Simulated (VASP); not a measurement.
Set up this calculation in VASP 6.6.1, as the native input.

```yaml
Task: single point
Functional: PBE
Potentials_or_basis: VASP PAW PBE potentials, release 64 (Si, S)
Cutoff: 400 eV
k_mesh: 1 × 1 × 1
Occupations: gaussian, width 0.01 eV
Spin: no spin polarisation
Dipole_correction: no
Further_INCAR_settings: ALGO = Normal; EDIFF = 1e-06; NBANDS = 12
```

The structure of SiS lies in POSCAR:

```
SiS
1.0
    9.0000000000      0.0000000000      0.0000000000
    0.0000000000      9.0000000000      0.0000000000
    0.0000000000      0.0000000000      9.0000000000
Si S
1 1
Direct
    0.5000000000      0.5000000000      0.3928166667
    0.5000000000      0.5000000000      0.6071833333
```

These files were run (other wordings do the same):

INCAR

```
SYSTEM = SiS
PREC     = Accurate       ! precision mode
ENCUT    = 400            ! plane-wave cutoff, eV
EDIFF    = 1E-6           ! SCF threshold, eV
ISMEAR   = 0              ! smearing method
SIGMA    = 0.01           ! smearing width, eV
LREAL    = .FALSE.        ! projectors in reciprocal space
LASPH    = .TRUE.         ! aspherical terms in the spheres
NELM     = 120            ! most SCF steps
ALGO     = Normal         ! electronic algorithm
ISIF     = 2              ! what is computed and relaxed
LWAVE    = .FALSE.        ! write WAVECAR
LCHARG   = .FALSE.        ! write CHGCAR
GGA      = PE             ! functional
NBANDS   = 12             ! bands
GGA_COMPAT= .FALSE.
```

KPOINTS

```
regular mesh
0
G
  1 1 1
  0 0 0
```

Potentials or basis: VASP PAW PBE potentials, release 64 (Si, S).

Command:

```bash
$ cat potpaw_PBE.64/Si/POTCAR potpaw_PBE.64/S/POTCAR > POTCAR
$ mpirun -np 1 vasp_gam > vasp.out
```

Results of the run:

* Largest force: 0.542 eV/Å
* Gap between the frontier levels: 3.82 eV

It took 34 s on 1 thread of Intel Xeon 6975P-C (shared host), peak memory 0.47 GiB.
